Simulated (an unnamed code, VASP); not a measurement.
Rh: VASP beside the unnamed code

```
Rh
1.0
     2.66927    0.00000    0.00000
    -1.33463    2.31166    0.00000
     0.00000    0.00000    4.29565
Rh
2
Direct
  0.66667 0.33333 0.75000
  0.33333 0.66667 0.25000
```

Alike in both runs: task single point; functional PBE; k mesh 21 × 21 × 12; occupations gaussian, width 0.15 eV; no spin polarisation.

|  | VASP | unnamed code |
| --- | --- | --- |
| version | VASP 6.6.1 | unnamed code |
| potentials or method | VASP PAW PBE potentials, release 64 (Rh_pv) | scalar-relativistic, plane waves, PAW |
| plane-wave cutoff (eV) | 500 | 420 |
| valence electrons in the cell | 30 | 34 |

The unnamed code gave:

| Property | Result |
| --- | --- |
| gap on the k mesh at the Fermi level (eV) | none |
| pressure (GPa) | 18.6 |
| traceless stress, the component that is largest in VASP (GPa) | 0.88 |

Q: Which values does VASP return?

A: gap on the k mesh at the Fermi level (eV): none; pressure (GPa): 18.6; traceless stress, the component that is largest in VASP (GPa): 0.89.

A gap of «none» marks a metal or a gap that the smearing closes. VASP's potentials hold 30 valence electrons a cell and the unnamed code's 34, so a difference there can come from the potentials and not from the codes.

Cost of the runs:

- unnamed code: 9.4 s of wall time on 2 threads of an Arm Neoverse N1, started by `dft run input.yaml --threads 2 --pin off --max-ram 4096MiB --backend cpu --events-out ev --progress --plain --runs-dir out`.

Each time is that of a single run on a shared host, so it is rough. A run may also have computed things that aren't shown. The unnamed code was a development build. These times show the scale of the cost.
